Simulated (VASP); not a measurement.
# TaN (P-6m2) in VASP: notebook, part 2 of 2

VASP 6.6.1.

## 3. Single point, PBEsol+D3(BJ)

The input, INCAR:

```
ALGO = Normal
EDIFF = 1E-6
ENCUT = 600
GGA = PS
GGA_COMPAT = F
ISIF = 2
ISMEAR = 0
IVDW = 12
LASPH = T
LCHARG = T
LELF = T
LREAL = F
LVHAR = T
LWAVE = F
NBANDS = 15
NELM = 120
PREC = Accurate
SIGMA = 0.1
```

The input, KPOINTS:

```
k-points
0
Gamma
  9 9 8
```

The input, POSCAR:

```
TaN
1.0
    2.9045369037      0.0000000000      0.0000000000
   -1.4522684518      2.5154027448      0.0000000000
    0.0000000000      0.0000000000      2.8551817888
Ta N
1 1
Direct
    0.0000000000      0.0000000000      0.0000000000
    0.3333333333      0.6666666667      0.5000000000
```

Potentials or basis: VASP PAW PBE potentials, release 64 (Ta_pv, N).

Launch:

```console
cat potpaw_PBE.64/Ta_pv/POTCAR potpaw_PBE.64/N/POTCAR > POTCAR
mpirun -np 1 vasp_std > vasp.out
```

OUTCAR:

```text
EDIFF = 1E-6
   ENCUT = 600
   GGA = PS
   ISIF = 2
   ISMEAR = 0
   IVDW = 12
   LASPH = T
   LREAL = F
   NELM = 120
   PREC = Accurate
 IVDW          = 12

 ion  position               nearest neighbor table
   1  0.000  0.000  0.000-   2 2.20   2 2.20   2 2.20   2 2.20   2 2.20   2 2.20
   2  0.333  0.667  0.500-   1 2.20   1 2.20   1 2.20   1 2.20   1 2.20   1 2.20

  LATTYP: Found a hexagonal cell.
 ALAT       =     2.9045369037
 C/A-ratio  =     0.9830075786

  Lattice vectors:

 A1 = (   2.9045369037,   0.0000000000,   0.0000000000)
 A2 = (  -1.4522684518,   2.5154027448,   0.0000000000)
 A3 = (   0.0000000000,   0.0000000000,   2.8551817888)

Analysis of symmetry for initial positions (statically):
=====================================================================
 Subroutine PRICEL returns:
 Original cell was already a primitive cell.

 Routine SETGRP: Setting up the symmetry group for a
 hexagonal supercell.

 Subroutine GETGRP returns: Found 12 space group operations
 (whereof 12 operations were pure point group operations)
 out of a pool of 24 trial point group operations.

The static configuration has the point symmetry D_3h.

Analysis of symmetry for dynamics (positions and initial velocities):
=====================================================================
 Subroutine PRICEL returns:
 Original cell was already a primitive cell.

 Routine SETGRP: Setting up the symmetry group for a
 hexagonal supercell.

 Subroutine GETGRP returns: Found 12 space group operations
 (whereof 12 operations were pure point group operations)
 out of a pool of 24 trial point group operations.

The dynamic configuration has the point symmetry D_3h.

 Subroutine INISYM returns: Found 12 space group operations
 (whereof 12 operations are pure point group operations),
 and found     1 'primitive' translations

----------------------------------------------------------------------------------------

                                     Primitive cell

  volume of cell :      20.8602

  direct lattice vectors                    reciprocal lattice vectors
     2.904536904  0.000000000  0.000000000     0.344288963  0.198775326  0.000000000
    -1.452268452  2.515402745  0.000000000     0.000000000  0.397550652  0.000000000
     0.000000000  0.000000000  2.855181789     0.000000000  0.000000000  0.350240396

  length of vectors
     2.904536904  2.904536904  2.855181789     0.397550652  0.397550652  0.350240396

  position of ions in fractional coordinates (direct lattice)
     0.000000000  0.000000000  0.000000000
     0.333333333  0.666666667  0.500000000

  ion indices of the primitive-cell ions
   primitive index   ion index
                 1           1
                 2           2

----------------------------------------------------------------------------------------

 KPOINTS: k-points

Automatic generation of k-mesh.
 Grid dimensions read from file:
 generate k-points for:    9    9    8
[... 25 lines left out ...]
  0.444444 -0.000000  0.000000      6.000000
  0.111111  0.111111  0.000000      6.000000
[... 16 lines left out ...]
  0.333333  0.222222  0.125000     24.000000
  0.333333  0.333333  0.125000      4.000000
 [... further k-points ...]
   k-points           NKPTS =     60   k-points in BZ     NKDIM =     60   number of bands    NBANDS=     15
   number of dos      NEDOS =    301   number of ions     NIONS =      2
   total plane-waves  NPLWV =  13824
   dimension x,y,z NGX =    24 NGY =   24 NGZ =   24
   dimension x,y,z NGXF=    48 NGYF=   48 NGZF=   48
   ions per type =               1   1
   NGX,Y,Z   is equivalent  to a cutoff of  13.74, 13.74, 13.97 a.u.
   NGXF,Y,Z  is equivalent  to a cutoff of  27.47, 27.47, 27.95 a.u.
 SYSTEM =  unknown system
   PREC   = accura    normal or accurate (medium, high low for compatibility)
   ISTART =      0    job   : 0-new  1-cont  2-samecut
   ICHARG =      2    charge: 1-file 2-atom 10-const
   ISPIN  =      1    spin polarized calculation?
   LNONCOLLINEAR =      F non collinear calculations
   LSORBIT =      F    spin-orbit coupling
   LASPH  =      T    aspherical Exc in radial PAW
   ENCUT  =  600.0 eV  44.10 Ry    6.64 a.u.   5.80  5.80  5.70*2*pi/ulx,y,z
   NELM   =    120;   NELMIN=  2; NELMDL= -5     # of ELM steps
   EDIFF  = 0.1E-05   stopping-criterion for ELM
   LREAL  =      F    real-space projection
   EDIFFG = 0.1E-04   stopping-criterion for IOM
   NSW    =      0    number of steps for IOM
   IBRION =     -1    ionic relax: 0-MD 1-quasi-New 2-CG
   NFREE  =      0    steps in history (QN), initial steepest desc. (CG)
   ISIF   =      2    stress and relaxation
   ISYM   =      2    0-nonsym 1-usesym 2-fastsym
   POTIM  = 0.5000    time-step for ionic-motion
   TEBEG  =    0.0;   TEEND  =   0.0 temperature during run
   PSTRESS=    0.0 pullay stress
   NELECT =      16.0000    total number of electrons
   NUPDOWN=      -1.0000    fix difference up-down
   EMIN   =  10.00;   EMAX   =-10.00  energy-range for DOS
   EFERMI =   0.00;   METHOD = LEGACY
   ISMEAR =     0;   SIGMA  =   0.10  broadening in eV -4-tet -1-fermi 0-gaus
   EFERMI_NEDOS =   21; number of points for ismear=-14 and -15
   IALGO  =     38    algorithm
   IMIX   =      4    mixing-type and parameters
     AMIX     =   0.40;   BMIX     =  1.00
     AMIX_MAG =   1.60;   BMIX_MAG =  1.00
  volume/ion in A,a.u.               =      10.43        70.39
  Fermi-wavevector in a.u.,A,eV,Ry     =   1.498564  2.831876 30.554541  2.245695
  Thomas-Fermi vector in A             =   2.610307
   LORBIT       =      0    0 simple, 1 ext, 2 COOP (PROOUT), +10 PAW based schemes
   GGA     = PS    functional components
   LHFCALC =     F    Hartree Fock is set to
   AEXX    =    0.0000 exact exchange contribution
   IVDW    =    12    specifies the selected vdW correction
   LEPSILON=     F    determine dielectric tensor
   LRPA    =     F    only Hartree local field effects (RPA)
 non-spin polarized calculation
 Gauss-broadening in eV      SIGMA  =   0.10
  energy-cutoff  :      600.00
  volume of cell :       20.86
 maximum number of plane-waves:       708
 NGX is ok and might be reduce to    24

 number of electron      15.9999999 magnetization

 Free energy of the ion-electron system (eV)
  ---------------------------------------------------
  ext. energy  EPLUGINS =         0.00000000
  ---------------------------------------------------
  free energy    TOTEN  =       -23.79749767 eV

  energy without entropy =      -23.79708392  energy(sigma->0) =      -23.79729080

 E-fermi :   8.5097     XC(G=0): -13.6844

 val. band max:        8.4762229381   @ k =   0.0000   0.0000   0.3750
 cond. band min:       8.5861552574   @ k =   0.3333   0.3333   0.0000
 fundamental gap:      0.1099323192
 Fermi energy:         8.5096598975

 k-point     1 :       0.0000    0.0000    0.0000
  band No.  band energies     occupation
      1     -26.2513      2.00000
      2     -25.9616      2.00000
      3     -25.9616      2.00000
      4      -9.5492      2.00000
      5       3.7411      2.00000
      6       3.7411      2.00000
      7       4.0513      2.00000
      8       5.4793      2.00000
      9      10.9139      0.00000
     10      12.1773      0.00000
     11      12.1773      0.00000
     12      12.6029      0.00000
     13      12.6029      0.00000
     14      21.6562      0.00000
[... 401 lines left out ...]
      2     -26.7008      2.00000
      3     -26.2010      2.00000
      4      -6.7743      2.00000
      5       1.1909      2.00000
      6       2.0893      2.00000
      7       2.7895      2.00000
      8       8.0030      2.00000
      9      10.4404      0.00000
     10      10.9429      0.00000
     11      11.6812      0.00000
     12      15.8968      0.00000
     13      20.5836      0.00000
     14      21.9684      0.00000
     15      22.7171      0.00000

 [... further k-points ...]

------------------------ aborting loop because EDIFF is reached ----------------------------------------

 Edisp (eV)   -0.94930

 E8    (eV) :    -0.6590

  FORCE on cell =-STRESS in cart. coord.  units (eV):
  Direction    XX          YY          ZZ          XY          YZ          ZX
  --------------------------------------------------------------------------------------
  -------------------------------------------------------------------------------------
  Total       0.05111     0.05111     0.09820     0.00000    -0.00000     0.00000
  in kB       3.92587     3.92587     7.54268     0.00000    -0.00000     0.00000
  external pressure =        5.13 kB  Pullay stress =        0.00 kB

 VOLUME and BASIS-vectors are now :
 -----------------------------------------------------------------------------
  energy-cutoff  :      600.00
  volume of cell :       20.86
      direct lattice vectors                 reciprocal lattice vectors
     2.904536904  0.000000000  0.000000000     0.344288963  0.198775326  0.000000000
    -1.452268452  2.515402745  0.000000000     0.000000000  0.397550652  0.000000000
     0.000000000  0.000000000  2.855181789     0.000000000  0.000000000  0.350240396

 POSITION                                       TOTAL-FORCE (eV/Angst)
 -----------------------------------------------------------------------------------
      0.00000      0.00000      0.00000        -0.000000     -0.000000      0.000000
     -0.00000      1.67694      1.42759         0.000000      0.000000      0.000000
 -----------------------------------------------------------------------------------
    total drift:                                0.000000     -0.000000     -0.000000

  FREE ENERGIE OF THE ION-ELECTRON SYSTEM (eV)
  ---------------------------------------------------
  free  energy   TOTEN  =       -24.7467969658 eV

  energy  without entropy=      -24.7463832135  energy(sigma->0) =      -24.74659009
```

It took 26 s on 1 thread of Intel Xeon 8481C, shared host; peak memory 0.16 GiB.

What came out:

| Quantity | Value |
| --- | --- |
| Free energy | -24.7468 eV |
| Pressure | 0.5 GPa |
| Band gap on the k mesh | zero (bands 8 and 9 overlap by 0.27 eV) |
| Dispersion energy per atom | -0.475 eV |

Levels at points of the mesh, in eV from the Fermi level:
```tsv
k point	band 6	band 7	band 8	band 9	band 10	band 11
(0.00, 0.00, 0.00)	-4.77	-4.46	-3.03	2.40	3.67	3.67
(0.00, 0.00, 0.50)	-3.92	-3.92	-0.19	-0.19	2.44	3.34
```

Caveat: the PAW data sets were made with another functional, which shifts forces and pressure a little; spin-orbit coupling is left out, which moves the levels of the heavy elements.

The gap in the log of VASP goes by the Fermi energy; the results here count the filled bands.